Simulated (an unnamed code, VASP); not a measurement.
## One calculation of BaTiO3, two programs

```
Ba Ti O
1.0
     3.98550    0.00000    0.00000
     0.00000    2.83690    2.84515
     0.00000   -2.83690    2.84515
Ba Ti O
1 1 3
Cartesian
  0.0000 0.0000 0.0000
  1.9928 0.0000 2.9157
  1.9928 1.3804 4.2594
  1.9928 -1.3804 4.2594
  0.0000 0.0000 2.7735
```

Alike in both runs: functional r2SCAN; k mesh 7 × 7 × 7; occupations fermi-dirac, width 0.05 eV; no spin polarisation; Hubbard terms Ti d U = 5.0 eV.

|  | VASP | unnamed code |
| --- | --- | --- |
| version | VASP 6.6.1 | unnamed code |
| potentials or method | VASP PAW PBE potentials, release 64 (Ba_sv, Ti_sv, O) | unnamed-code PAW |
| plane-wave cutoff (eV) | 520 | 500 |
| valence electrons in the cell | 40 | 40 |
| task | single point | band structure |

|  | VASP | unnamed code | unnamed code less VASP |
| --- | --- | --- | --- |
| gap on the k mesh at the Fermi level (eV) | 2.98 | 2.99 | +0.011 |
| least direct gap on the mesh (eV) | 3.17 | 3.15 | -0.019 |
| pressure (GPa) | 5.2 | 0.9 | -4.36 |
| traceless stress, the component that is largest in VASP (GPa) | -0.42 | -0.41 | +0.015 |
| rms of the force components (eV/Å) | 0.239 | 0.115 | -0.1239 |

VASP's potentials were made for PBE, not for r2SCAN. The programs project onto different local orbitals, so the same U acts differently, and such runs can settle in different states. Atom by atom the forces differ by 0.189 eV/Å (rms over components).

Neither program's run includes spin-orbit coupling. Noted on the unnamed code's run: the k mesh misses the band edges, so the gap on the mesh is wider than the one along the path.

Cost of the runs:

- unnamed code: 37 s of wall time on 2 threads of an Arm Neoverse V1, started by `dft run input.yaml --threads 2 --pin off --max-ram 5632MiB --backend cpu --events-out ev --progress --plain --runs-dir out`.

Each time is that of a single run on a host shared with other jobs, which can slow it. A time includes anything else that the run computed. The unnamed code was a development build. These times show the scale of the cost.
